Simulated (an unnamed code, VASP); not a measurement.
## LiNbO3: VASP beside the unnamed code

```xyz
10
Lattice="2.5687 1.4831 4.6282 -2.5687 1.4831 4.6282 0.0000 -2.9661 4.6282" Properties=species:S:1:pos:R:3 pbc="T T T"
Li    0.0000    0.0000    3.9162
Li    0.0000    0.0000   10.8585
Nb    0.0000    0.0000    0.0029
Nb    0.0000    0.0000    6.9451
O    -0.6529   -1.4375    5.5054
O     1.5714    0.1533    5.5054
O    -0.9185    1.2842    5.5054
O    -1.6502   -0.1989    7.8195
O     0.6529    1.5286    7.8195
O     0.9973   -1.3297    7.8195
```

Alike in both runs: functional r2SCAN; k mesh 6 × 6 × 6; occupations fermi-dirac, width 0.02 eV; no spin polarisation.

The unnamed code relaxed the structure, and its values are those at the end. VASP's run is a single point on that final structure, the one shown.

```csv
,VASP,unnamed code
version,VASP 6.6.1,unnamed code
potentials or method,"VASP PAW PBE potentials, release 64 (Li_sv, Nb_sv, O)",PAW plane waves
plane-wave cutoff (eV),520,500
valence electrons in the cell,68,68
```

```csv
,VASP,unnamed code,unnamed code less VASP
gap on the k mesh at the Fermi level (eV),4.03,4.05,+0.014
rms of the force components (eV/Å),0.016,0.003,-0.0130
```

VASP's potentials were made for PBE, not for r2SCAN.

Noted on VASP's run: the cutoff is under 1.25 times that of the potentials, so the pressure is a little rough.

How long it took:

- unnamed code: 13 s of wall time on 4 threads of an AMD EPYC 9R45 (Zen 5), started by `dft run input.yaml --threads 4 --pin off --max-ram 10240MiB --backend cpu --events-out ev --progress --plain --runs-dir out`.

Each run was timed once on a host shared with other jobs, which can slow it. The unnamed code's time covers its whole relaxation, of 6 steps. The unnamed code was a development build.
